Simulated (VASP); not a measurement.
# TiC (P-6m2) in VASP: further runs

TiC is run at these levels: PBE, revPBE+D3(BJ), revPBE+D4; tasks: single point.

Program: VASP 6.6.1. These are calculated values, not measurements. Logs are shortened: lines on timing, memory, paths and dates and some standing lists are left out, and cuts for length are marked.

### 1 The cell of the first run

Symmetry: P-6m2, No. 187, hexagonal system. The conventional cell has a = 3.042 Å, b = 3.042 Å, c = 2.698 Å, α = 90.00°, β = 90.00°, γ = 120.00°. Ti (site symmetry -6m2) has 6 C at 2.21 Å and 2 Ti at 2.70 Å within 2.9 Å. C (site symmetry -6m2) has 6 Ti at 2.21 Å and 2 C at 2.70 Å within 2.9 Å.

### 2 Single point, PBE

INCAR reads:

```
PREC = Accurate
ENCUT = 520
EDIFF = 1E-7
ISMEAR = 0
SIGMA = 0.022
LREAL = F
LASPH = T
NELM = 100
ALGO = Normal
ISIF = 2
LWAVE = F
LCHARG = F
GGA = PE
NBANDS = 15
```

KPOINTS reads:

```
regular mesh
0
Gamma
  10 10 10
```

POSCAR reads:

```
TiC
1.0
    3.0420900000      0.0000000000      0.0000000000
   -1.5210400000      2.6345200000      0.0000000000
    0.0000000000      0.0000000000      2.6979700000
Ti C
1 1
Direct
    0.0000000000      0.0000000000      0.5000000000
    0.3333300000      0.6666700000      0.0000000000
```

Potentials or basis: VASP PAW PBE potentials, release 64 (Ti_sv, C).

Started as:

```bash
cat potpaw_PBE.64/Ti_sv/POTCAR potpaw_PBE.64/C/POTCAR > POTCAR
mpirun -np 1 vasp_std > vasp.out
```

OUTCAR:

```text
PREC = Accurate
   ENCUT = 520
   EDIFF = 1E-7
   ISMEAR = 0
   LREAL = F
   LASPH = T
   NELM = 100
   ISIF = 2
   GGA = PE

 ion  position               nearest neighbor table
   1  0.000  0.000  0.500-   2 2.21   2 2.21   2 2.21   2 2.21   2 2.21   2 2.21
   2  0.333  0.667  0.000-   1 2.21   1 2.21   1 2.21   1 2.21   1 2.21   1 2.21

  LATTYP: Found a hexagonal cell.
 ALAT       =     3.0420900000
 C/A-ratio  =     0.8868804013

  Lattice vectors:

 A1 = (   3.0420900000,   0.0000000000,   0.0000000000)
 A2 = (  -1.5210400000,   2.6345200000,   0.0000000000)
 A3 = (   0.0000000000,   0.0000000000,   2.6979700000)

Analysis of symmetry for initial positions (statically):
=====================================================================
 Subroutine PRICEL returns:
 Original cell was already a primitive cell.

 Routine SETGRP: Setting up the symmetry group for a
 hexagonal supercell.

 Subroutine GETGRP returns: Found  4 space group operations
 (whereof  4 operations were pure point group operations)
 out of a pool of 24 trial point group operations.

The static configuration has the point symmetry C_2v.

Analysis of symmetry for dynamics (positions and initial velocities):
=====================================================================
 Subroutine PRICEL returns:
 Original cell was already a primitive cell.

 Routine SETGRP: Setting up the symmetry group for a
 hexagonal supercell.

 Subroutine GETGRP returns: Found  4 space group operations
 (whereof  4 operations were pure point group operations)
 out of a pool of 24 trial point group operations.

The dynamic configuration has the point symmetry C_2v.

 Subroutine INISYM returns: Found  4 space group operations
 (whereof  4 operations are pure point group operations),
 and found     1 'primitive' translations

----------------------------------------------------------------------------------------

                                     Primitive cell

  volume of cell :      21.6227

  direct lattice vectors                    reciprocal lattice vectors
     3.042090000  0.000000000  0.000000000     0.328721372  0.189787269  0.000000000
    -1.521040000  2.634520000  0.000000000     0.000000000  0.379575786  0.000000000
     0.000000000  0.000000000  2.697970000     0.000000000  0.000000000  0.370649044

  length of vectors
     3.042090000  3.042081247  2.697970000     0.379574694  0.379575786  0.370649044

  position of ions in fractional coordinates (direct lattice)
     0.000000000  0.000000000  0.500000000
     0.333330000  0.666670000  0.000000000

  ion indices of the primitive-cell ions
   primitive index   ion index
                 1           1
                 2           2

----------------------------------------------------------------------------------------

 KPOINTS: regular mesh

Automatic generation of k-mesh.
 Grid dimensions read from file:
 generate k-points for:   10   10   10

 Generating k-lattice:

  Cartesian coordinates                     Fractional coordinates (reciprocal lattice)
     0.032872137  0.018978727  0.000000000     0.100000000  0.000000000  0.000000000
     0.000000000  0.037957579  0.000000000     0.000000000  0.100000000  0.000000000
     0.000000000  0.000000000  0.037064904     0.000000000  0.000000000  0.100000000

  Length of vectors
     0.037957469  0.037957579  0.037064904

  Shift w.r.t. Gamma in fractional coordinates (k-lattice)
     0.000000000  0.000000000  0.000000000

 Subroutine IBZKPT returns following result:
 ===========================================

 Found    186 irreducible k-points:

 Following reciprocal coordinates:
            Coordinates               Weight
  0.000000  0.000000  0.000000      1.000000
  0.100000  0.000000  0.000000      4.000000
 -0.100000  0.100000  0.000000      2.000000
  0.200000  0.000000  0.000000      4.000000
 -0.200000  0.200000  0.000000      2.000000
  0.300000  0.000000  0.000000      4.000000
[... 16 lines left out ...]
  0.200000  0.200000  0.000000      2.000000
 -0.200000  0.400000  0.000000      4.000000
 [... further k-points ...]
   k-points           NKPTS =    186   k-points in BZ     NKDIM =    186   number of bands    NBANDS=     15
   number of dos      NEDOS =    301   number of ions     NIONS =      2
   total plane-waves  NPLWV =  11520
   dimension x,y,z NGX =    24 NGY =   24 NGZ =   20
   dimension x,y,z NGXF=    48 NGYF=   48 NGZF=   40
   ions per type =               1   1
   NGX,Y,Z   is equivalent  to a cutoff of  13.12, 13.12, 12.32 a.u.
   NGXF,Y,Z  is equivalent  to a cutoff of  26.23, 26.23, 24.65 a.u.
 SYSTEM =  unknown system
   PREC   = accura    normal or accurate (medium, high low for compatibility)
   ISTART =      0    job   : 0-new  1-cont  2-samecut
   ICHARG =      2    charge: 1-file 2-atom 10-const
   ISPIN  =      1    spin polarized calculation?
   LNONCOLLINEAR =      F non collinear calculations
   LSORBIT =      F    spin-orbit coupling
[... 27 lines left out ...]
   LORBIT       =      0    0 simple, 1 ext, 2 COOP (PROOUT), +10 PAW based schemes
   GGA     = PE    functional components
   LHFCALC =     F    Hartree Fock is set to
   AEXX    =    0.0000 exact exchange contribution
   IVDW    =     0    specifies the selected vdW correction
   LEPSILON=     F    determine dielectric tensor
   LRPA    =     F    only Hartree local field effects (RPA)
 non-spin polarized calculation
 Gauss-broadening in eV      SIGMA  =   0.02
  energy-cutoff  :      520.00
  volume of cell :       21.62
 maximum number of plane-waves:       592
   NGX = 11   NGY = 11   NGZ = 11

 number of electron      16.0000003 magnetization

 Free energy of the ion-electron system (eV)
  ---------------------------------------------------
  ext. energy  EPLUGINS =         0.00000000
  ---------------------------------------------------
  free energy    TOTEN  =       -17.35332716 eV

  energy without entropy =      -17.35318922  energy(sigma->0) =      -17.35325819

 E-fermi :   8.6265     XC(G=0): -12.2941

 val. band max:        8.6071427179   @ k =  -0.4000   0.4000   0.0000
 cond. band min:       8.6441183539   @ k =   0.5000   0.5000   0.1000
 fundamental gap:      0.0369756360
 Fermi energy:         8.6264801283

 k-point     1 :       0.0000    0.0000    0.0000
  band No.  band energies     occupation
      1     -47.9356      2.00000
      2     -24.0923      2.00000
      3     -24.0923      2.00000
      4     -23.6321      2.00000
      5      -3.3783      2.00000
      6       7.0280      2.00000
      7       7.0280      2.00000
      8       7.6609      2.00000
      9      10.9222      0.00000
     10      11.9488      0.00000
     11      11.9488      0.00000
     12      14.2951      0.00000
     13      14.2952      0.00000
     14      16.1433      0.00000
     15      24.3655      0.00000

 k-point     2 :       0.1000    0.0000    0.0000
  band No.  band energies     occupation
      1     -47.9305      2.00000
      2     -24.1317      2.00000
      3     -24.1011      2.00000
      4     -23.6276      2.00000
      5      -3.1971      2.00000
      6       6.6168      2.00000
      7       7.1652      2.00000
      8       7.7959      2.00000
      9      10.2902      0.00000
     10      11.9193      0.00000
     11      12.6567      0.00000
     12      13.9484      0.00000
     13      14.0776      0.00000
     14      16.6906      0.00000
     15      23.5094      0.00000

 k-point     3 :      -0.1000    0.1000    0.0000
  band No.  band energies     occupation
      1     -47.9305      2.00000
      2     -24.1317      2.00000
      3     -24.1011      2.00000
      4     -23.6276      2.00000
      5      -3.1971      2.00000
      6       6.6168      2.00000
      7       7.1651      2.00000
      8       7.7960      2.00000
      9      10.2901      0.00000
     10      11.9193      0.00000
     11      12.6567      0.00000
     12      13.9483      0.00000
     13      14.0776      0.00000
     14      16.6906      0.00000
     15      23.5094      0.00000
[... 343 lines left out ...]
 k-point    23 :       0.2000    0.2000    0.0000
  band No.  band energies     occupation
      1     -47.8932      2.00000
      2     -24.3782      2.00000
      3     -24.2025      2.00000
      4     -23.5942      2.00000
      5      -1.6190      2.00000
      6       4.6960      2.00000
      7       7.2892      2.00000
      8       8.6815      0.00041
      9       8.8177      0.00000
     10      11.5040      0.00000
     11      12.1080      0.00000
     12      12.6824      0.00000
     13      14.9800      0.00000
     14      19.7796      0.00000
     15      23.1676      0.00000

 k-point    24 :      -0.2000    0.4000    0.0000
  band No.  band energies     occupation
      1     -47.8932      2.00000
      2     -24.3782      2.00000
      3     -24.2025      2.00000
      4     -23.5942      2.00000
      5      -1.6190      2.00000
      6       4.6961      2.00000
      7       7.2892      2.00000
      8       8.6814      0.00041
      9       8.8177      0.00000
     10      11.5041      0.00000
     11      12.1079      0.00000
     12      12.6824      0.00000
     13      14.9801      0.00000
     14      19.7797      0.00000
     15      23.1676      0.00000

 [... further k-points ...]
[... 5 lines left out ...]
  --------------------------------------------------------------------------------------
  -------------------------------------------------------------------------------------
  Total        0.0439121      0.0438324      0.0230776     -0.0000688      0.0000000      0.0000000
  in kB        3.2537501      3.2478429      1.7099795     -0.0050943      0.0000000      0.0000000
  external PRESSURE =       2.7371908 kB  Pullay stress =       0.0000000 kB

 VOLUME and BASIS-vectors are now :
 -----------------------------------------------------------------------------
  energy-cutoff  :      520.00
  volume of cell :       21.62
      direct lattice vectors                 reciprocal lattice vectors
     3.042090000  0.000000000  0.000000000     0.328721372  0.189787269  0.000000000
    -1.521040000  2.634520000  0.000000000     0.000000000  0.379575786  0.000000000
     0.000000000  0.000000000  2.697970000     0.000000000  0.000000000  0.370649044

 POSITION                                       TOTAL-FORCE (eV/Angst)
 -----------------------------------------------------------------------------------
      0.00000      0.00000      1.34899        -0.000085      0.000049      0.000000
     -0.00001      1.75636      0.00000         0.000085     -0.000049      0.000000
 -----------------------------------------------------------------------------------
    total drift:                                0.000041      0.000073     -0.000000

  FREE ENERGIE OF THE ION-ELECTRON SYSTEM (eV)
  ---------------------------------------------------
  free  energy   TOTEN  =       -17.3533271559 eV

  energy  without entropy=      -17.3531892248  energy(sigma->0) =      -17.35325819
```

Wall time 35 s (1 thread of AMD EPYC 9R45 (Zen 5), shared host); peak memory 0.15 GiB.

Results:

* Free energy: -17.3533 eV
* Pressure: 0.3 GPa
* Band gap on the k mesh: zero (band 8 reaches 8.68 eV, above the bottom of band 9 at 8.61 eV)

Stress tensor (GPa, compression positive):
```
0.33 0.00 0.00
0.00 0.32 0.00
0.00 0.00 0.17
```

### 3 Single point, PBE

INCAR reads:

```
  PREC = Accurate
  ENCUT = 520
  EDIFF = 1E-6
  ISMEAR = 0
  SIGMA = 0.024
  LREAL = False
  LASPH = True
  NELM = 80
  ALGO = Normal
  ISIF = 2
  LWAVE = False
  LCHARG = True
  GGA = PE
  LELF = True
  LVHAR = True
  NBANDS = 15
```

KPOINTS is that of step 2.

POSCAR is that of step 2.

Potentials or basis: VASP PAW PBE potentials, release 64 (Ti_sv, C).

Started as:

```bash
cat potpaw_PBE.64/Ti_sv/POTCAR potpaw_PBE.64/C/POTCAR > POTCAR
mpirun -np 1 vasp_std > vasp.out
```

Wall time 34 s (1 thread of AMD EPYC 9R45 (Zen 5), shared host); peak memory 0.15 GiB.

Results (log left out):

- Free energy: -17.3533 eV
- Pressure: 0.3 GPa
- Band gap on the k mesh: zero (band 8 reaches 8.68 eV, above the bottom of band 9 at 8.61 eV)

Stress tensor (GPa, compression positive):
```
0.30 0.00 0.00
0.00 0.30 0.00
0.00 0.00 0.15
```

Levels at points of the mesh, in eV from the Fermi level:
| k point | band 4 | band 5 | band 6 | band 7 | band 8 | band 9 | band 10 | band 11 | band 12 | band 13 |
| --- | --- | --- | --- | --- | --- | --- | --- | --- | --- | --- |
| (0.00, 0.00, 0.00) | -32.26 | -12.00 | -1.60 | -1.60 | -0.97 | 2.30 | 3.32 | 3.32 | 5.67 | 5.67 |
| (0.50, 0.00, 0.00) | -32.21 | -9.61 | -4.87 | -0.76 | -0.31 | 0.22 | 3.02 | 3.46 | 3.72 | 6.60 |
| (0.50, 0.50, 0.00) | -32.21 | -9.61 | -4.87 | -0.76 | -0.31 | 0.22 | 3.02 | 3.46 | 3.72 | 6.60 |
| (0.00, 0.00, 0.50) | -32.64 | -8.87 | -5.61 | -0.51 | -0.51 | 1.12 | 1.12 | 4.69 | 4.73 | 4.73 |
| (0.50, 0.00, 0.50) | -32.72 | -8.79 | -4.01 | -2.57 | -2.23 | 1.48 | 3.27 | 4.34 | 5.55 | 7.32 |
| (0.50, 0.50, 0.50) | -32.72 | -8.79 | -4.01 | -2.57 | -2.23 | 1.48 | 3.27 | 4.34 | 5.55 | 7.32 |

### 4 Single point, revPBE+D3(BJ)

This run uses another cell than the first one, of 10.35 Å³/atom, 0.957 times its volume.

INCAR reads:

```
  ALGO = Normal
  EDIFF = 1E-7
  ENCUT = 520
  GGA = RE
  ISIF = 2
  ISMEAR = -1
  IVDW = 12
  LASPH = True
  LCHARG = True
  LELF = True
  LREAL = False
  LVHAR = True
  LWAVE = False
  NBANDS = 15
  NELM = 60
  PREC = Accurate
  SIGMA = 0.05
```

KPOINTS reads:

```
k-points
0
Gamma
  10 10 10
```

POSCAR reads:

```
TiC
1.0
    2.9889820431     -0.0000028364      0.0000000000
   -1.4944885652      2.5885357989      0.0000000000
    0.0000000000      0.0000000000      2.6752772680
Ti C
1 1
Direct
    0.0000000000      0.0000000000      0.5000000000
    0.3333333333      0.6666666667      0.0000000000
```

Started as:

```bash
cat potpaw_PBE.64/Ti_sv/POTCAR potpaw_PBE.64/C/POTCAR > POTCAR
mpirun -np 1 vasp_std > vasp.out
```

It took 9.7 s on 1 thread of Intel Xeon 6975P-C (Granite Rapids), shared host; peak memory 0.16 GiB.

The run converged. Its results:

| Item | Value |
| --- | --- |
| Free energy | -18.2588 eV |
| Pressure | 0.1 GPa |
| Dispersion energy per atom | -0.837 eV |

Levels at points of the mesh, in eV from the Fermi level:
```csv
k point,band 4,band 5,band 6,band 7,band 8,band 9,band 10,band 11,band 12,band 13
"(0.00, 0.00, 0.00)",-32.12,-12.20,-1.57,-1.57,-0.98,2.35,3.55,3.55,6.01,6.01
"(0.50, 0.00, 0.00)",-32.06,-9.66,-4.97,-0.75,-0.38,0.35,3.21,3.74,4.06,6.96
"(0.00, 0.00, 0.50)",-32.49,-8.95,-5.73,-0.44,-0.44,1.23,1.23,4.92,4.98,4.98
"(0.50, 0.00, 0.50)",-32.59,-8.94,-4.10,-2.61,-2.26,1.62,3.55,4.64,5.99,7.75
```

Caveat: the PAW data sets were made with another functional, which shifts forces and pressure a little; pairwise dispersion overbinds metals, which lowers pressure and volume.

### 5 Single point, revPBE+D4

This run uses another cell than the first one, of 10.56 Å³/atom, 0.976 times its volume.

INCAR reads:

```
SYSTEM = TiC
ALGO     = Normal         ! electronic algorithm
EDIFF    = 1E-6           ! SCF threshold, eV
ENCUT    = 520            ! plane-wave cutoff, eV
GGA      = RE             ! functional
ISIF     = 2              ! what is computed and relaxed
ISMEAR   = -1             ! smearing method
IVDW     = 13             ! dispersion correction
LASPH    = .True.         ! aspherical terms in the spheres
LCHARG   = .False.        ! write CHGCAR
LREAL    = .False.        ! projectors in reciprocal space
LWAVE    = .False.        ! write WAVECAR
NBANDS   = 15             ! bands
NELM     = 80             ! most SCF steps
PREC     = Accurate       ! precision mode
SIGMA    = 0.05           ! smearing width, eV
```

KPOINTS reads:

```
k-points
0
Gamma
  10 10 10
  0 0 0
```

POSCAR reads:

```
TiC
1.0
    3.0123037896     -0.0000028585      0.0000000000
   -1.5061494193      2.6087330350      0.0000000000
    0.0000000000      0.0000000000      2.6865344291
Ti C
1 1
Direct
    0.0000000000      0.0000000000      0.5000000000
    0.3333333333      0.6666666667      0.0000000000
```

Started as:

```bash
cat potpaw_PBE.64/Ti_sv/POTCAR potpaw_PBE.64/C/POTCAR > POTCAR
mpirun -np 1 vasp_std > vasp.out
```

Wall time 9.1 s (1 thread of Intel Xeon 6975P-C (Granite Rapids), shared host); peak memory 0.15 GiB.

It converged, with:

```yaml
Free_energy: -17.5759 eV
Pressure: 0.1 GPa
Band_gap_on_the_k_mesh: zero (filled and empty bands touch)
Dispersion_energy_per_atom: -0.481 eV
```

Levels at points of the mesh, in eV from the Fermi level:
```csv
k point,band 5,band 6,band 7,band 8,band 9,band 10,band 11,band 12
"(0.00, 0.00, 0.00)",-12.13,-1.58,-1.58,-0.96,2.33,3.45,3.45,5.86
"(0.50, 0.00, 0.00)",-9.65,-4.92,-0.75,-0.35,0.29,3.13,3.62,3.92
"(0.00, 0.00, 0.50)",-8.94,-5.67,-0.47,-0.47,1.19,1.19,4.82,4.88
"(0.50, 0.00, 0.50)",-8.89,-4.06,-2.59,-2.24,1.57,3.43,4.51,5.80
```

Caveat: the PAW data sets were made with another functional, which shifts forces and pressure a little; pairwise dispersion overbinds metals, which lowers pressure and volume.

### 6 Single point, PBE

INCAR reads:

```
SYSTEM = TiC
  ALGO = Normal
  EDIFF = 1E-6
  ENCUT = 520
  GGA = PE
  ISIF = 2
  ISMEAR = 0
  LASPH = .TRUE.
  LCHARG = .FALSE.
  LREAL = .FALSE.
  LWAVE = .FALSE.
  NBANDS = 15
  NELM = 60
  PREC = Accurate
  SIGMA = 0.028999999999999998
```

KPOINTS reads:

```
k-points
0
G
  10 10 10
  0 0 0
```

POSCAR reads:

```
TiC
1.0
    3.0420900000      0.0000000000      0.0000000000
   -1.5210400000      2.6345200000      0.0000000000
    0.0000000000      0.0000000000      2.6979700000
Ti C
1 1
Direct
    0.0000000000      0.0000000000      0.5000000000
    0.3333300000      0.6666700000      0.0000000000
```

Potentials or basis: VASP PAW PBE potentials, release 64 (Ti_sv, C).

Started as:

```bash
cat potpaw_PBE.64/Ti_sv/POTCAR potpaw_PBE.64/C/POTCAR > POTCAR
mpirun -np 1 vasp_std > vasp.out
```

Wall time 18 s (1 thread of Intel Xeon 6975P-C (Granite Rapids), shared host); peak memory 0.18 GiB.

It converged, with:

| Quantity | Value |
| --- | --- |
| Free energy | -17.3534 eV |
| Pressure | 0.3 GPa |
| Band gap on the k mesh | zero (band 8 reaches 8.68 eV, above the bottom of band 9 at 8.61 eV) |

Stress tensor (GPa, compression positive):
```
0.30 0.00 0.00
0.00 0.30 0.00
0.00 0.00 0.16
```

Levels at points of the mesh, in eV from the Fermi level:
```tsv
k point	band 4	band 5	band 6	band 7	band 8	band 9	band 10	band 11	band 12	band 13
(0.00, 0.00, 0.00)	-32.26	-12.01	-1.60	-1.60	-0.97	2.29	3.32	3.32	5.67	5.67
(0.50, 0.00, 0.00)	-32.21	-9.61	-4.87	-0.76	-0.31	0.22	3.02	3.46	3.72	6.60
(0.50, 0.50, 0.00)	-32.21	-9.61	-4.87	-0.76	-0.31	0.22	3.02	3.46	3.72	6.60
(0.00, 0.00, 0.50)	-32.64	-8.87	-5.61	-0.51	-0.51	1.12	1.12	4.69	4.73	4.73
(0.50, 0.00, 0.50)	-32.72	-8.79	-4.01	-2.57	-2.23	1.48	3.27	4.34	5.55	7.32
(0.50, 0.50, 0.50)	-32.72	-8.79	-4.01	-2.57	-2.23	1.48	3.27	4.34	5.55	7.32
```

### 7 Overview

| level | cell | smearing | gap on the mesh (eV) | pressure (GPa) |
| --- | --- | --- | --- | --- |
| PBE | a = 3.042, b = 3.042, c = 2.698 Å, angles 90.0, 90.0, 120.0°, 2 atoms | gaussian 0.022 eV | none | 0.3 |
| PBE | a = 3.042, b = 3.042, c = 2.698 Å, angles 90.0, 90.0, 120.0°, 2 atoms | gaussian 0.024 eV | none | 0.3 |
| revPBE+D3(BJ) | a = 2.989, b = 2.989, c = 2.675 Å, angles 90.0, 90.0, 120.0°, 2 atoms | fermi-dirac 0.05 eV | - | 0.1 |
| revPBE+D4 | a = 3.012, b = 3.012, c = 2.687 Å, angles 90.0, 90.0, 120.0°, 2 atoms | fermi-dirac 0.05 eV | none | 0.1 |
| PBE | a = 3.042, b = 3.042, c = 2.698 Å, angles 90.0, 90.0, 120.0°, 2 atoms | gaussian 0.029 eV | none | 0.3 |

Alike in all rows: task single point; potentials or basis VASP PAW PBE potentials, release 64 (Ti_sv, C); no spin polarisation; k mesh 10 × 10 × 10; cutoff (eV) 520.

Every run on the cell as given and a fine mesh finds a metal.

Caveats: the PAW data sets were made with another functional, which shifts forces and pressure a little (some runs); pairwise dispersion overbinds metals, which lowers pressure and volume (some runs).

Absolute energies hang on the potentials; compare differences alone.
